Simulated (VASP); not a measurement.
TaF3:

```
Ta F
1.0
     3.93325    0.00000    0.00000
     0.00000    3.93325    0.00000
     0.00000    0.00000    3.93325
Ta F
1 3
Cartesian
  0.0000 0.0000 0.0000
  1.9666 0.0000 0.0000
  0.0000 1.9666 0.0000
  0.0000 0.0000 1.9666
```

* Program: VASP 6.6.1
* Task: relaxation of cell and atoms
* Functional: PBE
* Potentials or basis: VASP PAW PBE potentials, release 64 (Ta_pv, F)
* Cutoff: 600 eV
* k mesh: 5 × 5 × 5
* Occupations: fermi-dirac, width 0.0573 eV
* Spin: no spin polarisation

At the start: pressure 20.9 GPa; volume 15.21 Å³/atom.

How do energy, volume and symmetry change on relaxing?

Over 4 steps the energy falls by 132.9 meV/atom and the volume is 17.53 Å³/atom (+15.2 %); space group Pm-3m (No. 221, to 0.1 Å) before and after.

The path:
| step | energy change (eV) | largest force (eV/Å) | pressure (GPa) | volume (Å³) |
| --- | --- | --- | --- | --- |
| 1 | 0.0000 | 0.0000 | 20.91 | 60.85 |
| 2 | -0.1682 | 0.0000 | -10.49 | 80.07 |
| 3 | -0.5316 | 0.0000 | -0.23 | 70.32 |
| 4 | -0.5317 | 0.0000 | 0.06 | 70.12 |

Final structure:
```
Ta F
1.0
     4.12358    0.00000    0.00000
     0.00000    4.12358    0.00000
     0.00000    0.00000    4.12358
Ta F
1 3
Direct
  0.00000 0.00000 0.00000
  0.50000 0.00000 0.00000
  0.00000 0.50000 0.00000
  0.00000 0.00000 0.50000
```

Caveat: the volume moved by over 15 % at a fixed basis, so the end points are rough.

The PBE cell relaxation behind this (4 atoms in its input) took 43 s (wall time) on one MPI rank of Intel Xeon (Emerald Rapids). The command was `mpirun -np 1 vasp_std > vasp.out`. The host was shared with other jobs, which can slow a run.
